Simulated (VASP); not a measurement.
# AlGaN2 (P-4m2) in VASP: further runs, part 2 of 2

VASP 6.6.1.

### Step 3. Relaxation of the atoms, LDA (11.06 Å³/atom)

This run uses another cell than the first one, of 11.06 Å³/atom.

INCAR

```
PREC = Accurate ; ENCUT = 520
EDIFF = 1E-7 ; ISMEAR = 0
SIGMA = 0.05 ; LREAL = F
LASPH = T ; NELM = 100
ALGO = Normal ; ISIF = 2
LWAVE = F ; LCHARG = F
GGA = CA ; IBRION = 2
NSW = 50 ; EDIFFG = -0.01
```

KPOINTS

```
Automatic mesh
0
Gamma
  8 8 6
```

POSCAR

```
AlGaN2
1.0
    2.9704260023      0.0000000000      0.0000000000
    0.0000000000      2.9704260023      0.0000000000
    0.0000000000      0.0000000000      5.0143761344
Al Ga N
1 1 2
Direct
    0.5000000000      0.5000000000      0.5000000000
    0.0000000000      0.0000000000      0.0000000000
    0.5000000000      0.0000000000      0.7400738390
    0.0000000000      0.5000000000      0.2599261610
```

Potentials or basis: VASP PAW LDA potentials, release 64 (Al, Ga_d, N).

The run is started by

```sh
cat potpaw_LDA.64/Al/POTCAR potpaw_LDA.64/Ga_d/POTCAR potpaw_LDA.64/N/POTCAR > POTCAR
mpirun -np 1 vasp_std > vasp.out
```

OUTCAR:

```text
PREC = Accurate
   ENCUT = 520
   EDIFF = 1E-7
   ISMEAR = 0
   LREAL = F
   LASPH = T
   NELM = 100
   ISIF = 2
   GGA = CA
   IBRION = 2
   NSW = 50
   EDIFFG = -0.01

 ion  position               nearest neighbor table
   1  0.500  0.500  0.500-   3 1.91   4 1.91   3 1.91   4 1.91
   2  0.000  0.000  0.000-   3 1.98   4 1.98   4 1.98   3 1.98
   3  0.500  0.000  0.740-   1 1.91   1 1.91   2 1.98   2 1.98
   4  0.000  0.500  0.260-   1 1.91   1 1.91   2 1.98   2 1.98

  LATTYP: Found a simple tetragonal cell.
 ALAT       =     2.9704260023
 C/A-ratio  =     1.6881000000

  Lattice vectors:

 A1 = (   2.9704260023,   0.0000000000,   0.0000000000)
 A2 = (   0.0000000000,   2.9704260023,   0.0000000000)
 A3 = (   0.0000000000,   0.0000000000,   5.0143761344)

Analysis of symmetry for initial positions (statically):
=====================================================================
 Subroutine PRICEL returns:
 Original cell was already a primitive cell.

 Routine SETGRP: Setting up the symmetry group for a
 simple tetragonal supercell.

 Subroutine GETGRP returns: Found  8 space group operations
 (whereof  8 operations were pure point group operations)
 out of a pool of 16 trial point group operations.

The static configuration has the point symmetry D_2d.

Analysis of symmetry for dynamics (positions and initial velocities):
=====================================================================
 Subroutine PRICEL returns:
 Original cell was already a primitive cell.

 Routine SETGRP: Setting up the symmetry group for a
 simple tetragonal supercell.

 Subroutine GETGRP returns: Found  8 space group operations
 (whereof  8 operations were pure point group operations)
 out of a pool of 16 trial point group operations.

The dynamic configuration has the point symmetry D_2d.

 Subroutine INISYM returns: Found  8 space group operations
 (whereof  8 operations are pure point group operations),
 and found     1 'primitive' translations

----------------------------------------------------------------------------------------

                                     Primitive cell

  volume of cell :      44.2440

  direct lattice vectors                    reciprocal lattice vectors
     2.970426002  0.000000000  0.000000000     0.336652049  0.000000000  0.000000000
     0.000000000  2.970426002  0.000000000     0.000000000  0.336652049  0.000000000
     0.000000000  0.000000000  5.014376134     0.000000000  0.000000000  0.199426603

  length of vectors
     2.970426002  2.970426002  5.014376134     0.336652049  0.336652049  0.199426603

  position of ions in fractional coordinates (direct lattice)
     0.500000000  0.500000000  0.500000000
     0.000000000  0.000000000  0.000000000
     0.500000000  0.000000000  0.740073839
     0.000000000  0.500000000  0.259926161

  ion indices of the primitive-cell ions
   primitive index   ion index
                 1           1
                 2           2
                 3           3
                 4           4

[... 51 lines left out ...]
  0.500000  0.125000  0.166667      8.000000
 [... further k-points ...]
   k-points           NKPTS =     60   k-points in BZ     NKDIM =     60   number of bands    NBANDS=     17
   number of dos      NEDOS =    301   number of ions     NIONS =      4
   total plane-waves  NPLWV =  23040
   dimension x,y,z NGX =    24 NGY =   24 NGZ =   40
   dimension x,y,z NGXF=    48 NGYF=   48 NGZF=   80
   ions per type =               1   1   2
   NGX,Y,Z   is equivalent  to a cutoff of  13.43, 13.43, 13.26 a.u.
   NGXF,Y,Z  is equivalent  to a cutoff of  26.86, 26.86, 26.52 a.u.
 SYSTEM =  unknown system
   PREC   = accura    normal or accurate (medium, high low for compatibility)
   ISTART =      0    job   : 0-new  1-cont  2-samecut
   ICHARG =      2    charge: 1-file 2-atom 10-const
   ISPIN  =      1    spin polarized calculation?
   LNONCOLLINEAR =      F non collinear calculations
   LSORBIT =      F    spin-orbit coupling
   LASPH  =      T    aspherical Exc in radial PAW
   ENCUT  =  520.0 eV  38.22 Ry    6.18 a.u.   5.52  5.52  9.32*2*pi/ulx,y,z
   NELM   =    100;   NELMIN=  2; NELMDL= -5     # of ELM steps
   EDIFF  = 0.1E-06   stopping-criterion for ELM
   LREAL  =      F    real-space projection
   EDIFFG = -.1E-01   stopping-criterion for IOM
   NSW    =     50    number of steps for IOM
   IBRION =      2    ionic relax: 0-MD 1-quasi-New 2-CG
   NFREE  =      1    steps in history (QN), initial steepest desc. (CG)
   ISIF   =      2    stress and relaxation
   ISYM   =      2    0-nonsym 1-usesym 2-fastsym
   POTIM  = 0.5000    time-step for ionic-motion
   TEBEG  =    0.0;   TEEND  =   0.0 temperature during run
   PSTRESS=    0.0 pullay stress
   NELECT =      26.0000    total number of electrons
   NUPDOWN=      -1.0000    fix difference up-down
   EMIN   =  10.00;   EMAX   =-10.00  energy-range for DOS
   EFERMI =   0.00;   METHOD = LEGACY
   ISMEAR =     0;   SIGMA  =   0.05  broadening in eV -4-tet -1-fermi 0-gaus
   EFERMI_NEDOS =   21; number of points for ismear=-14 and -15
   IALGO  =     38    algorithm
   IMIX   =      4    mixing-type and parameters
     AMIX     =   0.40;   BMIX     =  1.00
     AMIX_MAG =   1.60;   BMIX_MAG =  1.00
  volume/ion in A,a.u.               =      11.06        74.64
  Fermi-wavevector in a.u.,A,eV,Ry     =   1.371243  2.591274 25.583142  1.880308
  Thomas-Fermi vector in A             =   2.496957
   LORBIT       =      0    0 simple, 1 ext, 2 COOP (PROOUT), +10 PAW based schemes
   GGA     = CA    functional components
   LHFCALC =     F    Hartree Fock is set to
   AEXX    =    0.0000 exact exchange contribution
   IVDW    =     0    specifies the selected vdW correction
   LEPSILON=     F    determine dielectric tensor
   LRPA    =     F    only Hartree local field effects (RPA)
 conjugate gradient relaxation of ions
 non-spin polarized calculation
 Gauss-broadening in eV      SIGMA  =   0.05
  energy-cutoff  :      520.00
  volume of cell :       44.24
 maximum number of plane-waves:      1212
 NGX is ok and might be reduce to    24
   NGX = 11   NGY = 11   NGZ = 19

--------------------------------------- Ionic step        1  -------------------------------------------

 number of electron      25.9999996 magnetization

 Free energy of the ion-electron system (eV)
  ---------------------------------------------------
  ext. energy  EPLUGINS =         0.00000000
  ---------------------------------------------------
  free energy    TOTEN  =       -29.74576848 eV

  energy without entropy =      -29.74576848  energy(sigma->0) =      -29.74576848

------------------------ aborting loop because EDIFF is reached ----------------------------------------

  FORCE on cell =-STRESS in cart. coord.  units (eV):
  Direction    XX          YY          ZZ          XY          YZ          ZX
  --------------------------------------------------------------------------------------
  -------------------------------------------------------------------------------------
  Total        1.0733538      1.0733538     -9.0301547      0.0000000      0.0000000      0.0000000
  in kB       38.8686179     38.8686179   -327.0027365      0.0000000      0.0000000      0.0000000
  external PRESSURE =     -83.0885002 kB  Pullay stress =       0.0000000 kB
[... 63 lines left out ...]
--------------------------------------- Ionic step        3  -------------------------------------------

 number of electron      25.9999996 magnetization

 Free energy of the ion-electron system (eV)
  ---------------------------------------------------
  ext. energy  EPLUGINS =         0.00000000
  ---------------------------------------------------
  free energy    TOTEN  =       -29.74719201 eV

  energy without entropy =      -29.74719201  energy(sigma->0) =      -29.74719201

 E-fermi :   5.9540     XC(G=0): -11.6811

 val. band max:        5.7091140399   @ k =   0.2500   0.0000   0.0000
 cond. band min:       7.8695247954   @ k =   0.0000   0.0000   0.0000
 fundamental gap:      2.1604107555
 Fermi energy:         5.9539607838

 k-point     1 :       0.0000    0.0000    0.0000
  band No.  band energies     occupation
      1      -9.9412      2.00000
      2      -8.8152      2.00000
      3      -7.8463      2.00000
      4      -7.8463      2.00000
      5      -7.8366      2.00000
      6      -7.7367      2.00000
[... 457 lines left out ...]
      4      -7.8560      2.00000
      5      -7.7908      2.00000
      6      -6.8682      2.00000
[... 9 lines left out ...]
     16      13.1580      0.00000
     17      13.9003      0.00000

 [... further k-points ...]

------------------------ aborting loop because EDIFF is reached ----------------------------------------

  FORCE on cell =-STRESS in cart. coord.  units (eV):
  Direction    XX          YY          ZZ          XY          YZ          ZX
  --------------------------------------------------------------------------------------
  -------------------------------------------------------------------------------------
  Total        1.0639801      1.0639801     -9.0270456      0.0000000      0.0000000     -0.0000000
  in kB       38.5291752     38.5291752   -326.8901508      0.0000000      0.0000000     -0.0000000
  external PRESSURE =     -83.2772668 kB  Pullay stress =       0.0000000 kB
[... 19 lines left out ...]
  FREE ENERGIE OF THE ION-ELECTRON SYSTEM (eV)
  ---------------------------------------------------
  free  energy   TOTEN  =       -29.7471920079 eV

  energy  without entropy=      -29.7471920079  energy(sigma->0) =      -29.74719201

 reached required accuracy - stopping structural energy minimisation
```

CONTCAR:

```text
AlGaN2
   1.00000000000000
     2.9704260023000000    0.0000000000000000    0.0000000000000000
     0.0000000000000000    2.9704260023000000    0.0000000000000000
     0.0000000000000000    0.0000000000000000    5.0143761344000000
  Al              Ga              N
     1     1     2
Direct
     0.5000000000000000    0.5000000000000000    0.5000000000000000
     0.0000000000000000    0.0000000000000000    0.0000000000000000
     0.5000000000000000    0.0000000000000000    0.7416021417561987
     0.0000000000000000    0.5000000000000000    0.2583978582438013

  0.00000000E+00  0.00000000E+00  0.00000000E+00
  0.00000000E+00  0.00000000E+00  0.00000000E+00
  0.00000000E+00  0.00000000E+00  0.00000000E+00
  0.00000000E+00  0.00000000E+00  0.00000000E+00
```

Run time: 70 s. Hardware: 1 thread of Oxide Virtual Turin-like, shared host; peak memory 0.14 GiB.

Results:

- Free energy: -29.7472 eV
- Energy gained by relaxing: 0.4 meV/atom
- Ionic steps: 3
- Pressure after relaxing: -8.3 GPa
- Band gap on the k mesh: 2.16 eV (least direct gap 2.19 eV)

The path:
| step | energy change (eV) | largest force (eV/Å) | pressure (GPa) |
| --- | --- | --- | --- |
| 1 | 0.0000 | 0.1859 | -8.31 |
| 2 | -0.0014 | 0.0316 | -8.31 |
| 3 | -0.0014 | 0.0001 | -8.33 |

Final structure:
```
Al Ga N
1.0
     2.97043    0.00000    0.00000
     0.00000    2.97043    0.00000
     0.00000    0.00000    5.01438
Al Ga N
1 1 2
Cartesian
  1.4852 1.4852 2.5072
  0.0000 0.0000 0.0000
  1.4852 0.0000 3.7187
  0.0000 1.4852 1.2957
```

A k mesh can miss the band edges.

### Step 4. Relaxation of the atoms, LDA (11.06 Å³/atom)

This run uses another cell than the first one, of 11.06 Å³/atom.

INCAR

```
SYSTEM = AlGaN2
PREC = Accurate ; ENCUT = 520
EDIFF = 1E-7 ; ISMEAR = 0
SIGMA = 0.05 ; LREAL = .False.
LASPH = .True. ; NELM = 100
ALGO = Normal ; ISIF = 2
LWAVE = .False. ; LCHARG = .False.
IBRION = 2 ; NSW = 50
EDIFFG = -0.01
```

KPOINTS

```
regular mesh
0
Gamma
  8 8 6
  0 0 0
```

POSCAR

```
AlGaN2
1.0
    3.3535628472      0.0000000000      0.0000000000
    0.0000000000      3.3535628472      0.0000000000
    0.0000000000      0.0000000000      3.9340645761
Al Ga N
1 1 2
Direct
    0.5000000000      0.5000000000      0.5000000000
    0.0000000000      0.0000000000      0.0000000000
    0.5000000000      0.0000000000      0.7400738390
    0.0000000000      0.5000000000      0.2599261610
```

Potentials or basis: VASP PAW LDA potentials, release 64 (Al, Ga_d, N).

The run is started by

```sh
cat potpaw_LDA.64/Al/POTCAR potpaw_LDA.64/Ga_d/POTCAR potpaw_LDA.64/N/POTCAR > POTCAR
mpirun -np 1 vasp_std > vasp.out
```

OUTCAR:

```text
SYSTEM = AlGaN2
   PREC = Accurate
   ENCUT = 520
   EDIFF = 1E-7
   ISMEAR = 0
   LREAL = .False.
   LASPH = .True.
   NELM = 100
   ISIF = 2
   IBRION = 2
   NSW = 50
   EDIFFG = -0.01

 ion  position               nearest neighbor table
   1  0.500  0.500  0.500-   3 1.92   4 1.92   3 1.92   4 1.92   2 3.08   2 3.08   2 3.08   2 3.08
                             2 3.08   2 3.08   2 3.08   2 3.08
   2  0.000  0.000  0.000-   3 1.96   4 1.96   4 1.96   3 1.96   1 3.08   1 3.08   1 3.08   1 3.08
                             1 3.08   1 3.08   1 3.08   1 3.08
   3  0.500  0.000  0.740-   1 1.92   1 1.92   2 1.96   2 1.96
   4  0.000  0.500  0.260-   1 1.92   1 1.92   2 1.96   2 1.96

  LATTYP: Found a simple tetragonal cell.
 ALAT       =     3.3535628472
 C/A-ratio  =     1.1731000000

  Lattice vectors:

 A1 = (   3.3535628472,   0.0000000000,   0.0000000000)
[... 267 lines left out ...]
  energy without entropy =      -29.97412157  energy(sigma->0) =      -29.97412157

 E-fermi :   5.6942     XC(G=0): -11.6839

 val. band max:        5.4579224917   @ k =   0.0000   0.0000   0.0000
 cond. band min:       7.9459066911   @ k =   0.0000   0.0000   0.0000
 fundamental gap:      2.4879841994
 Fermi energy:         5.6942324712

 k-point     1 :       0.0000    0.0000    0.0000
  band No.  band energies     occupation
      1      -9.9419      2.00000
      2      -8.6870      2.00000
      3      -7.9006      2.00000
      4      -7.9006      2.00000
      5      -7.8649      2.00000
      6      -7.6803      2.00000
[... 457 lines left out ...]
      4      -7.7909      2.00000
      5      -7.7529      2.00000
      6      -7.0048      2.00000
[... 9 lines left out ...]
     16      12.4973      0.00000
     17      12.6634      0.00000

 [... further k-points ...]

------------------------ aborting loop because EDIFF is reached ----------------------------------------

  FORCE on cell =-STRESS in cart. coord.  units (eV):
  Direction    XX          YY          ZZ          XY          YZ          ZX
  --------------------------------------------------------------------------------------
  -------------------------------------------------------------------------------------
  Total       -4.1063724     -4.1063724      0.3914000      0.0000000     -0.0000000     -0.0000000
  in kB     -148.7012194   -148.7012194     14.1734963      0.0000000     -0.0000000     -0.0000000
  external PRESSURE =     -94.4096475 kB  Pullay stress =       0.0000000 kB
[... 19 lines left out ...]
  FREE ENERGIE OF THE ION-ELECTRON SYSTEM (eV)
  ---------------------------------------------------
  free  energy   TOTEN  =       -29.9741215707 eV

  energy  without entropy=      -29.9741215707  energy(sigma->0) =      -29.97412157

 reached required accuracy - stopping structural energy minimisation
```

OSZICAR:

```text
N       E                     dE             d eps       ncg     rms          rms(c)
DAV:   1     0.163717816005E+03    0.16372E+03   -0.13518E+04  2112   0.225E+03
DAV:   2    -0.183776233566E+02   -0.18210E+03   -0.17470E+03  2432   0.403E+02
DAV:   3    -0.340832528875E+02   -0.15706E+02   -0.15581E+02  2408   0.112E+02
DAV:   4    -0.344593569608E+02   -0.37610E+00   -0.37560E+00  2750   0.174E+01
[... 22 lines left out ...]
DAV:   1    -0.299741175274E+02   -0.33587E-04   -0.16520E-02  2052   0.893E-01    0.157E-02
DAV:   2    -0.299741251995E+02   -0.76721E-05   -0.20565E-04  2897   0.128E-01    0.933E-03
DAV:   3    -0.299741213884E+02    0.38111E-05   -0.11933E-05  2449   0.454E-02    0.284E-03
DAV:   4    -0.299741215698E+02   -0.18137E-06   -0.36227E-06  2668   0.174E-02    0.120E-03
DAV:   5    -0.299741215707E+02   -0.87039E-09   -0.83332E-08  1484   0.282E-03
   3 F= -.29974122E+02 E0= -.29974122E+02  d E =-.442844E-02
```

Run time: 91 s. Hardware: 1 thread of Oxide Virtual Turin-like, shared host; peak memory 0.14 GiB.

What came out:

- Free energy: -29.9741 eV
- Energy gained by relaxing: 1.1 meV/atom
- Ionic steps: 3
- Pressure after relaxing: -9.4 GPa
- Band gap on the k mesh: 2.49 eV

Stress tensor (GPa, compression positive):
```
-14.87   0.00   0.00
  0.00 -14.87   0.00
  0.00   0.00   1.42
```

Step by step:
| step | energy change (eV) | largest force (eV/Å) | pressure (GPa) |
| --- | --- | --- | --- |
| 1 | 0.0000 | 0.2887 | -9.40 |
| 2 | -0.0044 | 0.0267 | -9.44 |
| 3 | -0.0044 | 0.0001 | -9.44 |

Final structure:
```
CELL_PARAMETERS angstrom
3.35356 0.00000 0.00000
0.00000 3.35356 0.00000
0.00000 0.00000 3.93406
ATOMIC_POSITIONS crystal
Al 0.50000 0.50000 0.50000
Ga 0.00000 0.00000 0.00000
N 0.50000 0.00000 0.73617
N 0.00000 0.50000 0.26383
```

### Step 5. Summary

| cell | gap on the mesh (eV) | pressure (GPa) |
| --- | --- | --- |
| atoms relaxed from a = 2.981, b = 2.981, c = 4.595 Å, 4 atoms | 2.94 | 9.7 |
| atoms relaxed from a = 2.970, b = 2.970, c = 5.014 Å, 4 atoms | 2.16 | -8.3 |
| atoms relaxed from a = 3.354, b = 3.354, c = 3.934 Å, 4 atoms | 2.49 | -9.4 |

Alike in all rows: task relaxation of the atoms; level LDA; potentials or basis VASP PAW LDA potentials, release 64 (Al, Ga_d, N); no spin polarisation; k mesh 8 × 8 × 6; cutoff (eV) 520; smearing gaussian 0.05 eV.

Absolute energies hang on the potentials; compare differences alone.
